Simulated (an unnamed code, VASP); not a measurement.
## Two plane-wave programs on Mo

INCAR

```
SYSTEM = Mo
PREC     = Accurate       ! precision mode
ENCUT    = 520            ! plane-wave cutoff, eV
EDIFF    = 1E-7           ! SCF threshold, eV
ISMEAR   = -1             ! smearing method
SIGMA    = 0.08           ! smearing width, eV
LREAL    = .False.        ! projectors in reciprocal space
LASPH    = .True.         ! aspherical terms in the spheres
NELM     = 60             ! most SCF steps
ALGO     = Normal         ! electronic algorithm
ISIF     = 2              ! what is computed and relaxed
LWAVE    = .False.        ! write WAVECAR
LCHARG   = .False.        ! write CHGCAR
GGA      = PE             ! functional
NBANDS   = 43             ! bands
```

The input KPOINTS:

```
regular mesh
0
Gamma
  12 12 1
  0 0 0
```

POSCAR

```
Mo
1.0
    3.1607300697      0.0000000000      0.0000000000
    0.0000000000      3.1607300697      0.0000000000
    0.0000000000      0.0000000000     22.3215000000
Mo
5
Direct
    0.0000000000      0.0000000000      0.3650728191
    0.5000000000      0.5000000000      0.4278110778
    0.0000000000      0.0000000000      0.4999999892
    0.5000000000      0.5000000000      0.5721889404
    0.0000000000      0.0000000000      0.6349271735
```

Input for the unnamed code:

```yaml
crystal:
  lattice:
    - [3.1607300697, 0.0, 0.0]
    - [0.0, 3.1607300697, 0.0]
    - [0.0, 0.0, 22.3215]
  atoms:
    - { symbol: Mo, position: [0.0, 0.0, 0.3650728191] }
    - { symbol: Mo, position: [0.5, 0.5, 0.4278110778] }
    - { symbol: Mo, position: [0.0, 0.0, 0.4999999892] }
    - { symbol: Mo, position: [0.5, 0.5, 0.5721889404] }
    - { symbol: Mo, position: [0.0, 0.0, 0.6349271735] }
kpoints:
  mp_grid: { grid: [12, 12, 1] }
scf:
  occupations: { method: fermi_dirac, width: 0.08 }
hamiltonian:
  xc: pbe
  pseudopotentials: { kind: paw }
output:
  forces: true
  stress: true
  eigenvalues: true
  core_levels:
    shells: { Mo: ["3d"] }
    counted_from: fermi_level
    add_spin: false
```

Alike in both runs: task single point; functional PBE; k mesh 12 × 12 × 1; occupations fermi-dirac, width 0.08 eV; no spin polarisation.

```csv
,VASP,unnamed code
version,VASP 6.6.1,unnamed code
potentials or method,"VASP PAW PBE potentials, release 64 (Mo_sv)","PAW with the unnamed code's default frozen-core files, scalar-relativistic"
plane-wave cutoff (eV),520,420
valence electrons in the cell,70,70
```

|  | VASP | unnamed code | unnamed code less VASP |
| --- | --- | --- | --- |
| rms of the force components (eV/Å) | 0.012 | 0.001 | -0.0109 |

Atom by atom the forces differ by 0.013 eV/Å (rms over components). The functional is the same, so the differences come from potentials, cutoffs and numerics.

How long it took:

- unnamed code: 56 s of wall time on 2 threads of an Arm Neoverse V2, started by `dft run input.yaml --threads 2 --pin off --max-ram 4096MiB --backend cpu --events-out ev --progress --plain --runs-dir out`.

Each run was timed once on a host shared with other jobs, which can slow it. A time includes anything else that the run computed. The unnamed code was a development build. These times show the scale of the cost.
